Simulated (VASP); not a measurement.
# MgBrF in VASP: notebook

The runs below take MgBrF through single point, with r2SCAN.

Program: VASP 6.6.1. These are calculated values, not measurements. Logs are shortened: lines on timing, memory, paths and dates and some standing lists are left out, and cuts for length are marked.

### Step 1. The cell of the first run

The cell holds a slab with vacuum, 3 atoms: a = 3.484 Å, b = 3.484 Å, c = 28.988 Å, α = 90.00°, β = 90.00°, γ = 120.00°.

### Step 2. Single point, r2SCAN

Contents of POSCAR:

```
MgBrF
1.0
    3.4836060161      0.0000000000      0.0000000000
   -1.7418030080      3.0168913067      0.0000000000
    0.0000000000      0.0000000000     28.9875577360
Mg F Br
1 1 1
Direct
    0.0000000000      0.0000000000      0.3196952292
    0.3333333333      0.6666666667      0.3479927643
    0.6666666667      0.3333333333      0.2637461151
```

Contents of INCAR.step1:

```
SYSTEM = MgBrF
PREC     = Accurate       ! precision mode
ENCUT    = 520            ! plane-wave cutoff, eV
ISMEAR   = -1             ! smearing method
SIGMA    = 0.02           ! smearing width, eV
LREAL    = .FALSE.        ! projectors in reciprocal space
LASPH    = .TRUE.         ! aspherical terms in the spheres
NELM     = 100            ! most SCF steps
LDIPOL   = .TRUE.       
IDIPOL   = 3            
DIPOL    = 0.5 0.5 0.310
NBANDS   = 15             ! bands
GGA      = PE             ! functional
ALGO     = Normal         ! electronic algorithm
EDIFF    = 1E-4           ! SCF threshold, eV
LWAVE    = .TRUE.         ! write WAVECAR
LCHARG   = .FALSE.        ! write CHGCAR
```

Contents of INCAR.step2:

```
SYSTEM = MgBrF
PREC     = Accurate       ! precision mode
ENCUT    = 520            ! plane-wave cutoff, eV
EDIFF    = 1E-6           ! SCF threshold, eV
ISMEAR   = -1             ! smearing method
SIGMA    = 0.02           ! smearing width, eV
LREAL    = .FALSE.        ! projectors in reciprocal space
LASPH    = .TRUE.         ! aspherical terms in the spheres
NELM     = 100            ! most SCF steps
ALGO     = Normal         ! electronic algorithm
ISIF     = 2              ! what is computed and relaxed
LWAVE    = .FALSE.        ! write WAVECAR
LCHARG   = .TRUE.         ! write CHGCAR
LDIPOL   = .TRUE.       
IDIPOL   = 3            
DIPOL    = 0.5 0.5 0.310
METAGGA  = R2SCAN         ! meta-GGA
LMIXTAU  = .TRUE.       
LELF     = .TRUE.         ! ELF
LVHAR    = .TRUE.       
LVACPOTAV= .TRUE.       
NBANDS   = 15             ! bands
ISTART   = 1
```

Contents of KPOINTS:

```
Automatic mesh
0
G
  12 12 1
  0 0 0
```

Potentials or basis: VASP PAW PBE potentials, release 64 (Mg, F, Br).

Launch:

```sh
> cat potpaw_PBE.64/Mg/POTCAR potpaw_PBE.64/F/POTCAR potpaw_PBE.64/Br/POTCAR > POTCAR
> cp INCAR.step1 INCAR
> mpirun -np 1 vasp_std > vasp.out
> cp INCAR.step2 INCAR
> mpirun -np 1 vasp_std > vasp.out
```

OUTCAR:

```text
SYSTEM = MgBrF
   PREC = Accurate
   ENCUT = 520
   EDIFF = 1E-6
   ISMEAR = -1
   LREAL = .FALSE.
   LASPH = .TRUE.
   NELM = 100
   ISIF = 2
   METAGGA = R2SCAN
   ISTART = 1

 ion  position               nearest neighbor table
   1  0.000  0.000  0.320-   2 2.17   2 2.17   2 2.17   3 2.58   3 2.58   3 2.58
   2  0.333  0.667  0.348-   1 2.17   1 2.17   1 2.17
   3  0.667  0.333  0.264-   1 2.58   1 2.58   1 2.58

  LATTYP: Found a hexagonal cell.
 ALAT       =     3.4836060161
 C/A-ratio  =     8.3211355136

  Lattice vectors:

 A1 = (   3.4836060161,   0.0000000000,   0.0000000000)
 A2 = (  -1.7418030080,   3.0168913067,   0.0000000000)
 A3 = (   0.0000000000,   0.0000000000,  28.9875577360)

Analysis of symmetry for initial positions (statically):
=====================================================================
 Subroutine PRICEL returns:
 Original cell was already a primitive cell.

 Routine SETGRP: Setting up the symmetry group for a
 hexagonal supercell.

 Subroutine GETGRP returns: Found  6 space group operations
 (whereof  6 operations were pure point group operations)
 out of a pool of 24 trial point group operations.

The static configuration has the point symmetry C_3v.

Analysis of symmetry for dynamics (positions and initial velocities):
=====================================================================
 Subroutine PRICEL returns:
 Original cell was already a primitive cell.

 Routine SETGRP: Setting up the symmetry group for a
 hexagonal supercell.

 Subroutine GETGRP returns: Found  6 space group operations
 (whereof  6 operations were pure point group operations)
 out of a pool of 24 trial point group operations.

The dynamic configuration has the point symmetry C_3v.

 Subroutine INISYM returns: Found  6 space group operations
 (whereof  6 operations are pure point group operations),
 and found     1 'primitive' translations

----------------------------------------------------------------------------------------

                                     Primitive cell

  volume of cell :     304.6494

  direct lattice vectors                    reciprocal lattice vectors
     3.483606016  0.000000000  0.000000000     0.287058868  0.165733515  0.000000000
    -1.741803008  3.016891307  0.000000000     0.000000000  0.331467030  0.000000000
     0.000000000  0.000000000 28.987557736     0.000000000  0.000000000  0.034497560

  length of vectors
     3.483606016  3.483606016 28.987557736     0.331467030  0.331467030  0.034497560

  position of ions in fractional coordinates (direct lattice)
     0.000000000  0.000000000  0.319695229
     0.333333333  0.666666667  0.347992764
     0.666666667  0.333333333  0.263746115

  ion indices of the primitive-cell ions
   primitive index   ion index
                 1           1
                 2           2
                 3           3

----------------------------------------------------------------------------------------

 KPOINTS: Automatic mesh

Automatic generation of k-mesh.
 Grid dimensions read from file:
 generate k-points for:   12   12    1

 Generating k-lattice:

  Cartesian coordinates                     Fractional coordinates (reciprocal lattice)
     0.023921572  0.013811126  0.000000000     0.083333333  0.000000000  0.000000000
     0.000000000  0.027622252  0.000000000     0.000000000  0.083333333  0.000000000
     0.000000000  0.000000000  0.034497560     0.000000000  0.000000000  1.000000000

  Length of vectors
     0.027622252  0.027622252  0.034497560

  Shift w.r.t. Gamma in fractional coordinates (k-lattice)
     0.000000000  0.000000000  0.000000000

 Subroutine IBZKPT returns following result:
 ===========================================

 Found     19 irreducible k-points:

 Following reciprocal coordinates:
            Coordinates               Weight
  0.000000  0.000000  0.000000      1.000000
  0.083333  0.000000  0.000000      6.000000
  0.166667  0.000000  0.000000      6.000000
  0.250000 -0.000000  0.000000      6.000000
  0.333333  0.000000  0.000000      6.000000
  0.416667  0.000000  0.000000      6.000000
[... 11 lines left out ...]
  0.333333  0.250000  0.000000     12.000000
  0.333333  0.333333  0.000000      2.000000
   k-points           NKPTS =     19   k-points in BZ     NKDIM =     19   number of bands    NBANDS=     15
   number of dos      NEDOS =    301   number of ions     NIONS =      3
   total plane-waves  NPLWV = 169344
   dimension x,y,z NGX =    28 NGY =   28 NGZ =  216
   dimension x,y,z NGXF=    56 NGYF=   56 NGZF=  432
   ions per type =               1   1   1
   NGX,Y,Z   is equivalent  to a cutoff of  13.36, 13.36, 12.39 a.u.
   NGXF,Y,Z  is equivalent  to a cutoff of  26.72, 26.72, 24.78 a.u.
 SYSTEM =  MgBrF
   PREC   = accura    normal or accurate (medium, high low for compatibility)
   ISTART =      1    job   : 0-new  1-cont  2-samecut
   ICHARG =      0    charge: 1-file 2-atom 10-const
   ISPIN  =      1    spin polarized calculation?
   LNONCOLLINEAR =      F non collinear calculations
   LSORBIT =      F    spin-orbit coupling
   LASPH  =      T    aspherical Exc in radial PAW
   ENCUT  =  520.0 eV  38.22 Ry    6.18 a.u.   6.48  6.48 53.90*2*pi/ulx,y,z
   NELM   =    100;   NELMIN=  2; NELMDL=  0     # of ELM steps
   EDIFF  = 0.1E-05   stopping-criterion for ELM
   LREAL  =      F    real-space projection
   EDIFFG = 0.1E-04   stopping-criterion for IOM
   NSW    =      0    number of steps for IOM
   IBRION =     -1    ionic relax: 0-MD 1-quasi-New 2-CG
   NFREE  =      0    steps in history (QN), initial steepest desc. (CG)
   ISIF   =      2    stress and relaxation
   ISYM   =      2    0-nonsym 1-usesym 2-fastsym
   POTIM  = 0.5000    time-step for ionic-motion
   TEBEG  =    0.0;   TEEND  =   0.0 temperature during run
   PSTRESS=    0.0 pullay stress
   NELECT =      16.0000    total number of electrons
   NUPDOWN=      -1.0000    fix difference up-down
   EMIN   =  10.00;   EMAX   =-10.00  energy-range for DOS
   EFERMI =   0.00;   METHOD = LEGACY
   ISMEAR =    -1;   SIGMA  =   0.02  broadening in eV -4-tet -1-fermi 0-gaus
   EFERMI_NEDOS =   21; number of points for ismear=-14 and -15
   IALGO  =     38    algorithm
   IMIX   =      4    mixing-type and parameters
     AMIX     =   0.40;   BMIX     =  1.00
     AMIX_MAG =   1.60;   BMIX_MAG =  1.00
  volume/ion in A,a.u.               =     101.55       685.29
  Fermi-wavevector in a.u.,A,eV,Ry     =   0.613077  1.158547  5.113925  0.375863
  Thomas-Fermi vector in A             =   1.669595
   LORBIT       =      0    0 simple, 1 ext, 2 COOP (PROOUT), +10 PAW based schemes
   METAGGA = R2SCAN    functional components
   LHFCALC =     F    Hartree Fock is set to
   AEXX    =    0.0000 exact exchange contribution
   IVDW    =     0    specifies the selected vdW correction
   LEPSILON=     F    determine dielectric tensor
   LRPA    =     F    only Hartree local field effects (RPA)
 non-spin polarized calculation
  energy-cutoff  :      520.00
  volume of cell :      304.65
 maximum number of plane-waves:      8291
 NGX is ok and might be reduce to    28
   NGX = 13   NGY = 13   NGZ =107

 number of electron      15.9999999 magnetization

 dipolmoment           0.000000      0.000000     -0.099106 electrons x Angstroem

 Free energy of the ion-electron system (eV)
  ---------------------------------------------------
  ext. energy  EPLUGINS =         0.00000000
  ---------------------------------------------------
  free energy    TOTEN  =       -27.98510440 eV

  energy without entropy =      -27.98510440  energy(sigma->0) =      -27.98510440

 E-fermi :  -4.2927     XC(G=0):  -1.8643

 val. band max:       -4.7381345375   @ k =   0.0000   0.0000   0.0000
 cond. band min:      -1.2290284018   @ k =   0.0000   0.0000   0.0000
 fundamental gap:      3.5091061357
 Fermi energy:        -4.2926558225

 k-point     1 :       0.0000    0.0000    0.0000
  band No.  band energies     occupation
      1     -29.3412      2.00000
      2     -19.6147      2.00000
      3      -9.8674      2.00000
      4      -9.6642      2.00000
      5      -9.6642      2.00000
      6      -7.3838      2.00000
      7      -4.7381      2.00000
      8      -4.7381      2.00000
      9      -1.2290      0.00000
     10       0.6386      0.00000
     11       1.1099      0.00000
     12       1.8037      0.00000
     13       2.1390      0.00000
     14       2.7165      0.00000
     15       2.8838      0.00000

 k-point     2 :       0.0833    0.0000    0.0000
  band No.  band energies     occupation
      1     -29.3352      2.00000
      2     -19.5662      2.00000
      3      -9.8798      2.00000
      4      -9.7156      2.00000
      5      -9.6771      2.00000
      6      -7.3216      2.00000
      7      -5.1125      2.00000
      8      -4.8114      2.00000
      9      -1.0680      0.00000
     10       0.7552      0.00000
     11       1.2285      0.00000
     12       1.9282      0.00000
     13       2.2589      0.00000
     14       2.8716      0.00000
     15       3.0292      0.00000

 k-point     3 :       0.1667    0.0000    0.0000
  band No.  band energies     occupation
      1     -29.3192      2.00000
      2     -19.4291      2.00000
      3     -10.0260      2.00000
      4      -9.7288      2.00000
      5      -9.7120      2.00000
      6      -7.1649      2.00000
      7      -5.9772      2.00000
      8      -5.0016      2.00000
      9      -0.6300      0.00000
     10       1.1027      0.00000
     11       1.5773      0.00000
     12       2.2723      0.00000
     13       2.5866      0.00000
     14       3.2047      0.00000
     15       3.3878      0.00000
[... 253 lines left out ...]
 k-point    18 :       0.3333    0.2500    0.0000
  band No.  band energies     occupation
      1     -29.2450      2.00000
      2     -18.6899      2.00000
      3     -10.5285      2.00000
      4     -10.2145      2.00000
      5      -9.6354      2.00000
      6      -7.9646      2.00000
      7      -6.9853      2.00000
      8      -6.4967      2.00000
      9       2.3383      0.00000
     10       3.3038      0.00000
     11       4.1213      0.00000
     12       4.3404      0.00000
     13       4.9170      0.00000
     14       5.3461      0.00000
     15       5.8388      0.00000

 k-point    19 :       0.3333    0.3333    0.0000
  band No.  band energies     occupation
      1     -29.2422      2.00000
      2     -18.6567      2.00000
      3     -10.4276      2.00000
      4     -10.3585      2.00000
      5      -9.6162      2.00000
      6      -7.8370      2.00000
      7      -7.3242      2.00000
      8      -6.4682      2.00000
      9       2.6252      0.00000
     10       3.5427      0.00000
     11       3.8234      0.00000
     12       4.3007      0.00000
     13       5.8335      0.00000
     14       5.9902      0.00000
     15       6.1661      0.00000

------------------------ aborting loop because EDIFF is reached ----------------------------------------

  FORCE on cell =-STRESS in cart. coord.  units (eV):
  Direction    XX          YY          ZZ          XY          YZ          ZX
  --------------------------------------------------------------------------------------
  -------------------------------------------------------------------------------------
  Total       -0.1793937     -0.1793937     -0.1400964     -0.0000000     -0.0000000      0.0000000
  in kB       -0.9434468     -0.9434468     -0.7367790     -0.0000000     -0.0000000      0.0000000
  external PRESSURE =      -0.8745575 kB  Pullay stress =       0.0000000 kB

 VOLUME and BASIS-vectors are now :
 -----------------------------------------------------------------------------
  energy-cutoff  :      520.00
  volume of cell :      304.65
      direct lattice vectors                 reciprocal lattice vectors
     3.483606016  0.000000000  0.000000000     0.287058868  0.165733515  0.000000000
    -1.741803008  3.016891307  0.000000000     0.000000000  0.331467030  0.000000000
     0.000000000  0.000000000 28.987557736     0.000000000  0.000000000  0.034497560

 POSITION                                       TOTAL-FORCE (eV/Angst)
 -----------------------------------------------------------------------------------
      0.00000      0.00000      9.26718        -0.000000     -0.000000     -0.013409
     -0.00000      2.01126     10.08746         0.000000      0.000000     -0.033027
      1.74180      1.00563      7.64536         0.000000      0.000000      0.046436
 -----------------------------------------------------------------------------------
    total drift:                               -0.000003      0.000002     -0.003807

  FREE ENERGIE OF THE ION-ELECTRON SYSTEM (eV)
  ---------------------------------------------------
  free  energy   TOTEN  =       -27.9851044008 eV

  energy  without entropy=      -27.9851044008  energy(sigma->0) =      -27.98510440

 vacuum level on the upper side and lower side of the slab         0.492         2.198
```

Run time: 10 min. Hardware: 1 thread of Intel Xeon Platinum 8259CL at 2.50GHz (Skylake/Cascade Lake), shared host; peak memory 0.51 GiB.

What came out:

| Item | Value |
| --- | --- |
| Free energy | -27.9851 eV |
| Largest force | 0.046 eV/Å |
| Band gap on the k mesh | 3.51 eV |

Forces on the atoms (eV/Å):
```
Mg   0.000  0.000 -0.013
F    0.000  0.000 -0.033
Br   0.000  0.000  0.046
```

Caveat: the PAW data sets were made with another functional, which shifts forces and pressure a little.

(Continued in part 2 of 2.)
